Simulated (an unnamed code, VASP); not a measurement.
**Two plane-wave programs on EuO**

```
CELL_PARAMETERS angstrom
0.00000 2.57195 2.57195
2.57195 0.00000 2.57195
2.57195 2.57195 0.00000
ATOMIC_POSITIONS crystal
Eu 0.50000 0.50000 0.50000
O 0.00000 0.00000 0.00000
```

Alike in both runs: task single point; functional PBE0; dispersion D4; k mesh 6 × 6 × 6; occupations gaussian, width 0.05 eV; collinear spin.

|  | VASP | unnamed code |
| --- | --- | --- |
| version | VASP 6.6.1 | unnamed code |
| potentials or method | VASP PAW PBE potentials, release 64 (Eu, O) | scalar-relativistic, plane waves, PAW |
| plane-wave cutoff (eV) | 520 | 420 |
| valence electrons in the cell | 23 | 23 |

|  | VASP | unnamed code | unnamed code less VASP |
| --- | --- | --- | --- |
| gap on the k mesh at the Fermi level (eV) | 0.77 | 0.97 | +0.195 |
| least direct gap on the mesh (eV) | 0.89 | 1.09 | +0.200 |
| pressure (GPa) | -4.2 | -3.2 | +1.02 |
| net moment per atom (μB) | 3.50 | 3.50 | 0.000 |
| size of the moment on the site where the two differ most (μB) | 6.71 | 6.78 | +0.068 |

Site moments also hang on the region over which each program counts them. The unnamed code's warnings: stability check not made, stress exchange threshold loose, stress scf threshold loose.

Neither program's run includes spin-orbit coupling.

Time and hardware:

|  | VASP | unnamed code |
| --- | --- | --- |
| wall time | not given | 24 s |
| run on | 4 cores (one MPI rank each) | 4 threads |
| processor | Intel Xeon Platinum 8259CL (Skylake/Cascade Lake) | Intel Xeon Platinum 8488C (Sapphire Rapids) |
| launch command | `mpirun -np 4 vasp_std > vasp.out` | `dft run input.yaml --threads 4 --pin off --max-ram 6144MiB --backend cpu --events-out ev --progress --plain --runs-dir out` |

Each run was timed once on a host shared with other jobs, which can slow it. A time includes anything else that the run computed. The unnamed code was a development build. These times show the scale of the cost.
